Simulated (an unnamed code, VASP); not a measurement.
# Mn: VASP beside the unnamed code

The input INCAR:

```
SYSTEM = Mn
ALGO = Normal
EDIFF = 1E-6
ENCUT = 680
GGA = PE
GGA_COMPAT = .FALSE.
ISIF = 2
ISMEAR = -1
ISPIN = 2
LASPH = .TRUE.
LCHARG = .FALSE.
LMAXMIX = 4
LORBIT = 11
LREAL = .FALSE.
LWAVE = .FALSE.
MAGMOM = 1.799 -1.799
NBANDS = 26
NELM = 200
PREC = Accurate
SIGMA = 0.05
```

KPOINTS

```
k-points
0
G
  14 14 10
  0 0 0
```

File POSCAR:

```
Mn
1.0
    2.4647995700      0.0000000000      0.0000000000
    0.0000000000      2.4647995700      0.0000000000
    0.0000000000      0.0000000000      3.3138062783
Mn
2
Direct
    1.0000000000      0.0000000000      0.0000000000
    0.5000000000      0.5000000000      0.5000000000
```

Input for the unnamed code:

```yaml
crystal:
  lattice:
    - [2.46479957, 0.0, 0.0]
    - [0.0, 2.46479957, 0.0]
    - [0.0, 0.0, 3.3138062783]
  atoms:
    - { symbol: Mn, position: [1.0, 0.0, 0.0], spin: 1.799 }
    - { symbol: Mn, position: [0.5, 0.5, 0.5], spin: -1.799 }
hamiltonian:
  xc: pbe
  pseudopotentials:
    kind: paw
    paw:
      Mn: "pseudopotentials/Mn.paw"
basis:
  ecutwfc: 420
  fft_grid_basis: typed
kpoints:
  mp_grid: { grid: [14, 14, 10], shift: [0, 0, 0] }
magnetization:
  spin_polarized: true
scf:
  occupations: { method: fermi_dirac, width: 0.05 }
  lower_state_search: "off"
output:
  stress: true
```

Alike in both runs: task single point; functional PBE; k mesh 14 × 14 × 10; occupations fermi-dirac, width 0.05 eV; collinear spin.

|  | VASP | unnamed code |
| --- | --- | --- |
| version | VASP 6.6.1 | unnamed code |
| potentials or method | VASP PAW PBE potentials, release 64 (Mn_sv) | plane waves (420 eV) with PAW, scalar-relativistic |
| plane-wave cutoff (eV) | 680 | 420 |
| valence electrons in the cell | 30 | 30 |

```csv
,VASP,unnamed code,unnamed code less VASP
pressure (GPa),23.4,24.9,+1.57
"traceless stress, the component that is largest in VASP (GPa)",3.23,3.32,+0.088
net moment per atom (μB),0.00,0.00,0.000
size of the moment on the site where the two differ most (μB),0.78,0.77,-0.006
```

Site moments also hang on the region over which each program counts them. The functional is the same, so the differences come from potentials, cutoffs and numerics.

Time and hardware:

- unnamed code: 20 s of wall time on 1 thread of an Intel Xeon Platinum 8259CL (Skylake/Cascade Lake), started by `dft run input.yaml --threads 1 --pin off --max-ram 3584MiB --backend cpu --events-out ev --progress --plain --runs-dir out`.

Each time is that of a single run on a host shared with other jobs, which can slow it. A run may also have computed things that aren't shown. The unnamed code was a development build. These times show the scale of the cost.
